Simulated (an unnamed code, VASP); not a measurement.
# AlGaN2: VASP beside the unnamed code

```
Al Ga N
1.0
     0.00000   -2.22074   -2.22074
     2.21560    4.44074   -2.22001
     4.42904   -2.21953    2.21953
Al Ga N
2 2 4
Cartesian
  2.2286 0.0017 -2.2224
  2.2049 -2.2239 0.0032
  4.4129 0.0004 -0.0004
  0.0144 0.0017 -0.0017
  5.5559 -1.1337 -1.0870
  1.1669 -1.1043 -1.1165
  3.2976 1.1377 -1.1377
  3.2669 -1.1183 1.1183
```

Alike in both runs: task single point; functional PBEsol; k mesh 6 × 6 × 4; occupations gaussian, width 0.02 eV; no spin polarisation.

|  | VASP | unnamed code |
| --- | --- | --- |
| version | VASP 6.6.1 | unnamed code |
| potentials or method | VASP PAW PBE potentials, release 64 (Al, Ga_d, N), cutoff 600 eV | scalar-relativistic, plane waves, PAW |
| valence electrons in the cell | 52 | 52 |

VASP gave:

- gap on the k mesh at the Fermi level (eV): 2.79
- least direct gap on the mesh (eV): 2.79
- pressure (GPa): -0.2
- rms of the force components (eV/Å): 0.005

Task: Which values does the unnamed code return?

Result: gap on the k mesh at the Fermi level (eV): 2.77; least direct gap on the mesh (eV): 2.77; pressure (GPa): 0.0; rms of the force components (eV/Å): 0.000.

VASP's potentials were made for PBE, not for PBEsol, and the unnamed code warns of the same on its side. Atom by atom the forces differ by 0.006 eV/Å (rms over components).

How long it took:

- unnamed code: 1.7 s of wall time on 8 threads of an Intel Xeon Platinum 8488C (Sapphire Rapids), started by `dft run input.yaml --threads 8 --pin off --max-ram 20480MiB --backend cpu --events-out ev --progress --plain --runs-dir out`.

Each time is that of a single run on a shared host, so it is rough. A run may also have computed things that aren't shown. The unnamed code was a development build. These times show the scale of the cost.
